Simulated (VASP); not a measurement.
Wanted: the native input for a VASP 6.6.1 run.

```
Task                   : single point
Functional             : PBE
Potentials or basis    : VASP PAW PBE potentials, release 64 (Pt, Se)
Cutoff                 : 520 eV
k mesh                 : 12 × 12 × 1
Occupations            : gaussian, width 0.01 eV
Spin                   : no spin polarisation
Dipole correction      : yes
Further INCAR settings : ALGO = Normal; EDIFF = 1e-06; NBANDS = 18
```

The structure of PtSe2 lies in POSCAR:

```
PtSe2
1.0
    3.7027862657      0.0000000000      0.0000000000
   -1.8513931328      3.2067069709      0.0000000000
    0.0000000000      0.0000000000     30.0620632936
Pt Se
1 2
Direct
    0.0000000000      0.0000000000      0.2993806484
    0.3333333333      0.6666666667      0.3432360073
    0.6666666667      0.3333333333      0.2555252894
```

These files were run (other wordings do the same):

INCAR

```
PREC = Accurate
ENCUT = 520
EDIFF = 1E-6
ISMEAR = 0
SIGMA = 0.01
LREAL = False
LASPH = True
NELM = 80
ALGO = Normal
ISIF = 2
LWAVE = False
LCHARG = True
LDIPOL = True
IDIPOL = 3
DIPOL = 0.5 0.5 0.299
GGA = PE
LELF = True
LVHAR = True
LVACPOTAV = True
NBANDS = 18
```

KPOINTS

```
regular mesh
0
Gamma
  12 12 1
```

Potentials or basis: VASP PAW PBE potentials, release 64 (Pt, Se).

The run is started by

```sh
$ cat potpaw_PBE.64/Pt/POTCAR potpaw_PBE.64/Se/POTCAR > POTCAR
$ mpirun -np 1 vasp_std > vasp.out
```

It gave:

| Property | Result |
| --- | --- |
| Largest force | 0.175 eV/Å |
| Band gap on the k mesh | 1.38 eV (least direct gap 1.67 eV) |

Caveat: spin-orbit coupling is left out, which moves the levels of the heavy elements.

It took 3.9 min on 1 thread of Intel Xeon 8259CL (shared host), peak memory 0.49 GiB.
